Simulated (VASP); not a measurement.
Write the native input for VASP 6.6.1 that does the following.

```yaml
Task: relaxation of cell and atoms
Functional: PBE
Potentials_or_basis: VASP PAW PBE potentials, release 64 (Rb_sv, Tl_d, S)
Cutoff: 500 eV
k_mesh: 4 × 4 × 3
Occupations: gaussian, width 0.15 eV
Spin: no spin polarisation
Dipole_correction: no
Further_INCAR_settings: ALGO = Normal; EDIFF = 1e-07; IBRION = 2; EDIFFG = -0.08; NSW = 36; ISIF = 3
```

The structure of RbTlS lies in POSCAR:

```
RbTlS
1.0
    4.7519394100      0.0000000000      0.0000000000
   -2.3759697000      4.1153002400      0.0000000000
    0.0000000000      0.0000000000      4.6005533400
Rb Tl S
1 1 1
Direct
    0.0000000000      0.0000000000      0.5000000000
    0.3333333300      0.6666666700      0.0000000000
    0.6666666700      0.3333333300      0.0000000000
```

The cell was generated, and may not be a known phase.

The input as run:

INCAR

```
PREC = Accurate
ENCUT = 500
EDIFF = 1E-7
ISMEAR = 0
SIGMA = 0.15
LREAL = False
LASPH = True
NELM = 120
ALGO = Normal
ISIF = 3
LWAVE = False
LCHARG = False
GGA = PE
IBRION = 2
NSW = 36
EDIFFG = -0.08
GGA_COMPAT = False
NELMIN = 4
```

KPOINTS

```
regular mesh
0
Gamma
  4 4 3
```

Potentials or basis: VASP PAW PBE potentials, release 64 (Rb_sv, Tl_d, S).

Launch:

```bash
$ cat potpaw_PBE.64/Rb_sv/POTCAR potpaw_PBE.64/Tl_d/POTCAR potpaw_PBE.64/S/POTCAR > POTCAR
$ mpirun -np 1 vasp_std > vasp.out
```

Results of the run:

```yaml
Relaxed_volume: 36.08 Å³/atom
Relaxed_cell: a = 5.145 Å, b = 5.145 Å, c = 4.722 Å, α = 90.00°, β = 90.00°, γ = 120.00°
Space_group_after_relaxing_to_0.1_Å: P-6m2 (No. 187)
Energy_gained_by_relaxing: 120.1 meV/atom
Ionic_steps: 5
Pressure_after_relaxing: 0.1 GPa
Band_gap_on_the_k_mesh: 0.71 eV (least direct gap 0.89 eV)
```

Caveat: the k points lie up to 0.44 Å⁻¹ apart in the final cell; the volume moved by over 15 % at a fixed basis, so the end points are rough; spin-orbit coupling is left out, which moves the levels of the heavy elements.

Run time: 55 s on 1 thread of Intel Xeon 8481C, on a shared host, peak memory 0.22 GiB.
